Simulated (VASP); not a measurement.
# PtS2 in VASP: a series of runs

The runs below take PtS2 through single point, with PBE+D3(BJ).

Program: VASP 6.6.1. These are calculated values, not measurements. Logs are shortened: lines on timing, memory, paths and dates and some standing lists are left out, and cuts for length are marked.

**1. The cell of the first run**

The cell holds a slab with vacuum, 3 atoms: a = 3.494 Å, b = 3.494 Å, c = 30.825 Å, α = 90.00°, β = 90.00°, γ = 120.00°.

**2. Single point, PBE+D3(BJ)**

INCAR reads:

```
SYSTEM = PtS2
ALGO = Normal
DIPOL = 0.5 0.5 0.500
EDIFF = 1E-6
ENCUT = 520
GGA = PE
IDIPOL = 3
ISIF = 2
ISMEAR = 0
IVDW = 12
LASPH = .True.
LCHARG = .False.
LDIPOL = .True.
LREAL = .False.
LWAVE = .False.
NBANDS = 18
NELM = 80
PREC = Accurate
SIGMA = 0.02
```

KPOINTS reads:

```
k-points
0
Gamma
  9 9 1
  0 0 0
```

POSCAR reads:

```
PtS2
1.0
    3.4940000000      0.0000000000      0.0000000000
   -1.7470000000      3.0258927608      0.0000000000
    0.0000000000      0.0000000000     30.8254864268
S Pt
2 1
Direct
    0.6666666667      0.3333333333      0.4597086650
    0.3333333333      0.6666666667      0.5402913350
    0.0000000000      0.0000000000      0.5000000000
```

Potentials or basis: VASP PAW PBE potentials, release 64 (S, Pt).

On the command line:

```
$ cat potpaw_PBE.64/S/POTCAR potpaw_PBE.64/Pt/POTCAR > POTCAR
$ mpirun -np 1 vasp_std > vasp.out
```

OUTCAR:

```text
SYSTEM = PtS2
   EDIFF = 1E-6
   ENCUT = 520
   GGA = PE
   ISIF = 2
   ISMEAR = 0
   IVDW = 12
   LASPH = .True.
   LREAL = .False.
   NELM = 80
   PREC = Accurate
 IVDW          = 12

 ion  position               nearest neighbor table
   1  0.667  0.333  0.460-   3 2.37   3 2.37   3 2.37
   2  0.333  0.667  0.540-   3 2.37   3 2.37   3 2.37
   3  0.000  0.000  0.500-   1 2.37   2 2.37   2 2.37   1 2.37   1 2.37   2 2.37

  LATTYP: Found a hexagonal cell.
 ALAT       =     3.4940000000
 C/A-ratio  =     8.8224059607

  Lattice vectors:

 A1 = (   3.4940000000,   0.0000000000,   0.0000000000)
 A2 = (  -1.7470000000,   3.0258927608,   0.0000000000)
 A3 = (   0.0000000000,   0.0000000000,  30.8254864268)

Analysis of symmetry for initial positions (statically):
=====================================================================
 Subroutine PRICEL returns:
 Original cell was already a primitive cell.

 Routine SETGRP: Setting up the symmetry group for a
 hexagonal supercell.

 Subroutine GETGRP returns: Found 12 space group operations
 (whereof 12 operations were pure point group operations)
 out of a pool of 24 trial point group operations.

The static configuration has the point symmetry D_3d.

Analysis of symmetry for dynamics (positions and initial velocities):
=====================================================================
 Subroutine PRICEL returns:
 Original cell was already a primitive cell.

 Routine SETGRP: Setting up the symmetry group for a
 hexagonal supercell.

 Subroutine GETGRP returns: Found 12 space group operations
 (whereof 12 operations were pure point group operations)
 out of a pool of 24 trial point group operations.

The dynamic configuration has the point symmetry D_3d.

 Subroutine INISYM returns: Found 12 space group operations
 (whereof 12 operations are pure point group operations),
 and found     1 'primitive' translations

----------------------------------------------------------------------------------------

                                     Primitive cell

  volume of cell :     325.9015

  direct lattice vectors                    reciprocal lattice vectors
     3.494000000  0.000000000  0.000000000     0.286204923  0.165240489  0.000000000
    -1.747000000  3.025892761  0.000000000     0.000000000  0.330480978  0.000000000
     0.000000000  0.000000000 30.825486427     0.000000000  0.000000000  0.032440688

  length of vectors
     3.494000000  3.494000000 30.825486427     0.330480978  0.330480978  0.032440688

  position of ions in fractional coordinates (direct lattice)
     0.666666667  0.333333333  0.459708665
     0.333333333  0.666666667  0.540291335
     0.000000000  0.000000000  0.500000000

  ion indices of the primitive-cell ions
   primitive index   ion index
                 1           1
                 2           2
                 3           3

----------------------------------------------------------------------------------------

 KPOINTS: k-points

Automatic generation of k-mesh.
 Grid dimensions read from file:
 generate k-points for:    9    9    1

 Generating k-lattice:

  Cartesian coordinates                     Fractional coordinates (reciprocal lattice)
     0.031800547  0.018360054  0.000000000     0.111111111 -0.000000000  0.000000000
     0.000000000  0.036720109  0.000000000     0.000000000  0.111111111  0.000000000
     0.000000000  0.000000000  0.032440688     0.000000000  0.000000000  1.000000000

  Length of vectors
     0.036720109  0.036720109  0.032440688

  Shift w.r.t. Gamma in fractional coordinates (k-lattice)
     0.000000000  0.000000000  0.000000000

 Subroutine IBZKPT returns following result:
 ===========================================

 Found     12 irreducible k-points:

 Following reciprocal coordinates:
            Coordinates               Weight
  0.000000  0.000000  0.000000      1.000000
  0.111111  0.000000  0.000000      6.000000
  0.222222 -0.000000  0.000000      6.000000
  0.333333 -0.000000  0.000000      6.000000
  0.444444 -0.000000  0.000000      6.000000
  0.111111  0.111111  0.000000      6.000000
  0.222222  0.111111  0.000000     12.000000
  0.333333  0.111111  0.000000     12.000000
  0.444444  0.111111  0.000000      6.000000
  0.222222  0.222222  0.000000      6.000000
  0.333333  0.222222  0.000000     12.000000
  0.333333  0.333333  0.000000      2.000000
   k-points           NKPTS =     12   k-points in BZ     NKDIM =     12   number of bands    NBANDS=     18
   number of dos      NEDOS =    301   number of ions     NIONS =      3
   total plane-waves  NPLWV = 188160
   dimension x,y,z NGX =    28 NGY =   28 NGZ =  240
   dimension x,y,z NGXF=    56 NGYF=   56 NGZF=  480
   ions per type =               2   1
   NGX,Y,Z   is equivalent  to a cutoff of  13.32, 13.32, 12.94 a.u.
   NGXF,Y,Z  is equivalent  to a cutoff of  26.65, 26.65, 25.89 a.u.
 SYSTEM =  PtS2
   PREC   = accura    normal or accurate (medium, high low for compatibility)
   ISTART =      0    job   : 0-new  1-cont  2-samecut
   ICHARG =      2    charge: 1-file 2-atom 10-const
   ISPIN  =      1    spin polarized calculation?
   LNONCOLLINEAR =      F non collinear calculations
   LSORBIT =      F    spin-orbit coupling
   LASPH  =      T    aspherical Exc in radial PAW
   ENCUT  =  520.0 eV  38.22 Ry    6.18 a.u.   6.50  6.50 57.31*2*pi/ulx,y,z
   NELM   =     80;   NELMIN=  2; NELMDL= -5     # of ELM steps
   EDIFF  = 0.1E-05   stopping-criterion for ELM
   LREAL  =      F    real-space projection
   EDIFFG = 0.1E-04   stopping-criterion for IOM
   NSW    =      0    number of steps for IOM
   IBRION =     -1    ionic relax: 0-MD 1-quasi-New 2-CG
   NFREE  =      0    steps in history (QN), initial steepest desc. (CG)
   ISIF   =      2    stress and relaxation
   ISYM   =      2    0-nonsym 1-usesym 2-fastsym
   POTIM  = 0.5000    time-step for ionic-motion
   TEBEG  =    0.0;   TEEND  =   0.0 temperature during run
   PSTRESS=    0.0 pullay stress
   NELECT =      22.0000    total number of electrons
   NUPDOWN=      -1.0000    fix difference up-down
   EMIN   =  10.00;   EMAX   =-10.00  energy-range for DOS
   EFERMI =   0.00;   METHOD = LEGACY
   ISMEAR =     0;   SIGMA  =   0.02  broadening in eV -4-tet -1-fermi 0-gaus
   EFERMI_NEDOS =   21; number of points for ismear=-14 and -15
   IALGO  =     38    algorithm
   IMIX   =      4    mixing-type and parameters
     AMIX     =   0.40;   BMIX     =  1.00
     AMIX_MAG =   1.60;   BMIX_MAG =  1.00
  volume/ion in A,a.u.               =     108.63       733.10
  Fermi-wavevector in a.u.,A,eV,Ry     =   0.666582  1.259657  6.045498  0.444332
  Thomas-Fermi vector in A             =   1.740928
   LORBIT       =      0    0 simple, 1 ext, 2 COOP (PROOUT), +10 PAW based schemes
   GGA     = PE    functional components
   LHFCALC =     F    Hartree Fock is set to
   AEXX    =    0.0000 exact exchange contribution
   IVDW    =    12    specifies the selected vdW correction
   LEPSILON=     F    determine dielectric tensor
   LRPA    =     F    only Hartree local field effects (RPA)
 non-spin polarized calculation
 Gauss-broadening in eV      SIGMA  =   0.02
  energy-cutoff  :      520.00
  volume of cell :      325.90
 maximum number of plane-waves:      8887
 NGX is ok and might be reduce to    28

 number of electron      22.0000000 magnetization

 dipolmoment           0.000000      0.000000      0.000000 electrons x Angstroem

 Free energy of the ion-electron system (eV)
  ---------------------------------------------------
  ext. energy  EPLUGINS =         0.00000000
  ---------------------------------------------------
  free energy    TOTEN  =       -15.40992505 eV

  energy without entropy =      -15.40992505  energy(sigma->0) =      -15.40992505

 E-fermi :  -4.1593     XC(G=0):  -2.2012

 val. band max:       -4.2804110121   @ k =   0.1111   0.0000   0.0000
 cond. band min:      -2.3861943093   @ k =   0.2222  -0.0000   0.0000
 fundamental gap:      1.8942167028
 Fermi energy:        -4.1593292160

 k-point     1 :       0.0000    0.0000    0.0000
  band No.  band energies     occupation
      1     -18.5155      2.00000
      2     -16.2153      2.00000
      3      -9.9742      2.00000
      4      -9.9742      2.00000
      5      -9.7461      2.00000
      6      -7.2614      2.00000
[... 10 lines left out ...]
     17       2.0352      0.00000
     18       2.3661      0.00000

 k-point     2 :       0.1111    0.0000    0.0000
  band No.  band energies     occupation
      1     -18.3521      2.00000
      2     -16.2485      2.00000
      3      -9.9700      2.00000
      4      -9.8757      2.00000
      5      -9.5946      2.00000
      6      -7.5125      2.00000
[... 10 lines left out ...]
     17       2.4469      0.00000
     18       2.7196      0.00000

 k-point     3 :       0.2222   -0.0000    0.0000
  band No.  band energies     occupation
      1     -17.8988      2.00000
      2     -16.3326      2.00000
      3      -9.9090      2.00000
      4      -9.6455      2.00000
      5      -9.1918      2.00000
      6      -8.2991      2.00000
[... 10 lines left out ...]
     17       2.8719      0.00000
     18       3.1000      0.00000

 k-point     4 :       0.3333   -0.0000    0.0000
  band No.  band energies     occupation
      1     -17.2953      2.00000
      2     -16.4144      2.00000
      3     -10.0808      2.00000
      4      -9.4656      2.00000
      5      -9.1235      2.00000
      6      -8.4277      2.00000
[... 10 lines left out ...]
     17       3.6309      0.00000
     18       3.8973      0.00000

 k-point     5 :       0.4444   -0.0000    0.0000
  band No.  band energies     occupation
      1     -16.8737      2.00000
      2     -16.3950      2.00000
      3     -10.7503      2.00000
      4      -9.4232      2.00000
      5      -8.7041      2.00000
      6      -8.1536      2.00000
[... 10 lines left out ...]
     17       4.5361      0.00000
     18       5.2657      0.00000

 k-point     6 :       0.1111    0.1111    0.0000
  band No.  band energies     occupation
      1     -18.0426      2.00000
      2     -16.3076      2.00000
      3      -9.9167      2.00000
      4      -9.7254      2.00000
      5      -9.3211      2.00000
      6      -7.8008      2.00000
[... 10 lines left out ...]
     17       2.8945      0.00000
     18       3.2681      0.00000

 k-point     7 :       0.2222    0.1111    0.0000
  band No.  band energies     occupation
      1     -17.5031      2.00000
      2     -16.3955      2.00000
      3      -9.8135      2.00000
      4      -9.6068      2.00000
      5      -9.0000      2.00000
      6      -8.4599      2.00000
[... 10 lines left out ...]
     17       3.4812      0.00000
     18       3.6770      0.00000

 k-point     8 :       0.3333    0.1111    0.0000
  band No.  band energies     occupation
      1     -16.9530      2.00000
      2     -16.4403      2.00000
      3     -10.3318      2.00000
      4      -9.5242      2.00000
      5      -8.8456      2.00000
      6      -8.1837      2.00000
[... 10 lines left out ...]
     17       4.1888      0.00000
     18       4.6876      0.00000

 k-point     9 :       0.4444    0.1111    0.0000
  band No.  band energies     occupation
      1     -16.7581      2.00000
      2     -16.3897      2.00000
      3     -10.7199      2.00000
      4      -9.5006      2.00000
      5      -8.5134      2.00000
      6      -8.1111      2.00000
[... 10 lines left out ...]
     17       4.9212      0.00000
     18       5.1502      0.00000

 k-point    10 :       0.2222    0.2222    0.0000
  band No.  band energies     occupation
      1     -16.9824      2.00000
      2     -16.4631      2.00000
      3      -9.9280      2.00000
      4      -9.6145      2.00000
      5      -8.8741      2.00000
      6      -8.2241      2.00000
[... 10 lines left out ...]
     17       4.4880      0.00000
     18       4.5585      0.00000

 k-point    11 :       0.3333    0.2222    0.0000
  band No.  band energies     occupation
      1     -16.6243      2.00000
      2     -16.4607      2.00000
      3     -10.2508      2.00000
      4      -9.6001      2.00000
      5      -8.9091      2.00000
      6      -7.9699      2.00000
[... 10 lines left out ...]
     17       5.1194      0.00000
     18       5.5620      0.00000

 k-point    12 :       0.3333    0.3333    0.0000
  band No.  band energies     occupation
      1     -16.4774      2.00000
      2     -16.4774      2.00000
      3      -9.7771      2.00000
      4      -9.6354      2.00000
      5      -9.6354      2.00000
      6      -7.8265      2.00000
[... 10 lines left out ...]
     17       5.2621      0.00000
     18       5.4514      0.00000

------------------------ aborting loop because EDIFF is reached ----------------------------------------

 vacuum level on the upper side and lower side of the slab       (xc-potential included)        -0.007        -0.007

 Edisp (eV)   -0.85130

 E8    (eV) :    -0.3665

  FORCE on cell =-STRESS in cart. coord.  units (eV):
  Direction    XX          YY          ZZ          XY          YZ          ZX
  --------------------------------------------------------------------------------------
  -------------------------------------------------------------------------------------
  Total       1.58475     1.58475     0.77515     0.00000    -0.00000     0.00000
  in kB       7.79086     7.79086     3.81072     0.00000    -0.00000     0.00000
  external pressure =        6.46 kB  Pullay stress =        0.00 kB

 VOLUME and BASIS-vectors are now :
 -----------------------------------------------------------------------------
  energy-cutoff  :      520.00
  volume of cell :      325.90
      direct lattice vectors                 reciprocal lattice vectors
     3.494000000  0.000000000  0.000000000     0.286204923  0.165240489  0.000000000
    -1.747000000  3.025892761  0.000000000     0.000000000  0.330480978  0.000000000
     0.000000000  0.000000000 30.825486427     0.000000000  0.000000000  0.032440688

 POSITION                                       TOTAL-FORCE (eV/Angst)
 -----------------------------------------------------------------------------------
      1.74700      1.00863     14.17074        -0.000000      0.000000     -0.323573
     -0.00000      2.01726     16.65474         0.000000     -0.000000      0.323573
      0.00000      0.00000     15.41274        -0.000000      0.000000     -0.000000
 -----------------------------------------------------------------------------------
    total drift:                                0.000000     -0.000000      0.000000

  FREE ENERGIE OF THE ION-ELECTRON SYSTEM (eV)
  ---------------------------------------------------
  free  energy   TOTEN  =       -16.2612289098 eV

  energy  without entropy=      -16.2612289098  energy(sigma->0) =      -16.26122891

 vacuum level on the upper side and lower side of the slab         2.047         2.047
```

Run time: 95 s. Hardware: 1 thread of AMD EPYC 9R45 (Zen 5), shared host; peak memory 0.44 GiB.

Results:

```yaml
Free_energy: -16.2612 eV
Largest_force: 0.324 eV/Å
Band_gap_on_the_k_mesh: 1.89 eV (least direct gap 1.98 eV)
Dispersion_energy_per_atom: -0.284 eV
```

Forces on the atoms (eV/Å):
```
S    0.000  0.000 -0.324
S    0.000  0.000  0.324
Pt   0.000  0.000  0.000
```

Caveat: spin-orbit coupling is left out, which moves the levels of the heavy elements.

**3. Single point, PBE+D3(BJ)**

INCAR reads:

```
ALGO = Normal ; DIPOL = 0.5 0.5 0.500
EDIFF = 1E-7 ; ENCUT = 520
GGA = PE ; IDIPOL = 3
ISIF = 2 ; ISMEAR = 0
IVDW = 12 ; LASPH = True
LCHARG = False ; LDIPOL = True
LREAL = False ; LWAVE = False
NBANDS = 18 ; NELM = 100
PREC = Accurate ; SIGMA = 0.02
```

KPOINTS reads:

```
k-points
0
Gamma
  9 9 1
```

POSCAR reads:

```
PtS2
1.0
    3.4940000000      0.0000000000      0.0000000000
   -1.7470000000      3.0258927608      0.0000000000
    0.0000000000      0.0000000000     30.8254864268
S Pt
2 1
Direct
    0.6666666667      0.3333333333      0.4604061398
    0.3333333333      0.6666666667      0.5395938602
    0.0000000000      0.0000000000      0.5000000000
```

Potentials or basis: VASP PAW PBE potentials, release 64 (S, Pt).

On the command line:

```
$ cat potpaw_PBE.64/S/POTCAR potpaw_PBE.64/Pt/POTCAR > POTCAR
$ mpirun -np 1 vasp_std > vasp.out
```

Run time: 1.9 min. Hardware: 1 thread of Intel Xeon 8481C, shared host; peak memory 0.48 GiB.

It converged, with:

```yaml
Free_energy: -16.2409 eV
Largest_force: 0.626 eV/Å
Band_gap_on_the_k_mesh: 1.92 eV (least direct gap 2.01 eV)
Dispersion_energy_per_atom: -0.285 eV
```

Forces in eV/Å, atoms in the order of the input:
```
S    0.000  0.000 -0.626
S    0.000  0.000  0.626
Pt   0.000  0.000  0.000
```

Levels at points of the mesh, in eV from the valence-band top:
```
           k point  band 7  band 8  band 9  band 10  band 11  band 12  band 13  band 14  band 15  band 16
(0.00, 0.00, 0.00)   -3.05   -0.80   -0.74    -0.22    -0.22     3.46     3.46     5.52     5.74     6.29
```

Caveat: spin-orbit coupling is left out, which moves the levels of the heavy elements.

[end of part 1 of 2]
